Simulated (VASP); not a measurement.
# Al4C: single point with revPBE

Slab: Al4C, a slab with vacuum.

```
Al C
1.0
     2.85676    0.00000    0.00000
     0.00000    4.04007    0.00000
     0.00000    0.00000   19.74328
Al C
4 1
Cartesian
  1.4284 2.0200 4.0000
  0.0000 0.0000 5.4284
  1.4284 2.0200 6.9012
  0.0000 0.0000 8.2433
  1.4284 1.6160 8.7929
```

```json
{
  "Program": "VASP 6.6.1",
  "Task": "single point",
  "Functional": "revPBE",
  "Potentials or basis": "VASP PAW PBE potentials, release 64 (Al, C)",
  "Cutoff": "520 eV",
  "k mesh": "9 × 7 × 1",
  "Occupations": "gaussian, width 0.1 eV",
  "Spin": "no spin polarisation",
  "Dipole correction": "yes",
  "Further INCAR settings": "ALGO = Normal; EDIFF = 1e-06; NBANDS = 16; NELMDL = -8"
}
```

* Largest force: 1.608 eV/Å
* Band gap on the k mesh: zero (band 8 reaches 0.01 eV, above the bottom of band 9 at -1.27 eV)

Forces in eV/Å, atoms in the order of the input:
```
Al   0.000 -0.015  0.330
Al   0.000 -0.251 -0.131
Al   0.000  0.457 -1.542
Al   0.000  0.813  1.344
C    0.000 -1.004 -0.001
```

Levels at points of the mesh, in eV from the Fermi level:
```
           k point  band 6  band 7  band 8  band 9  band 10  band 11
(0.00, 0.00, 0.00)   -2.62   -1.16   -0.15    0.38     1.36     2.01
```

It took 75 s on 1 thread of Intel(R) Xeon(R) 6975P-C (Granite Rapids), on a shared host, peak memory 0.34 GiB.

Caveat: the PAW data sets were made with another functional, which shifts forces and pressure a little.
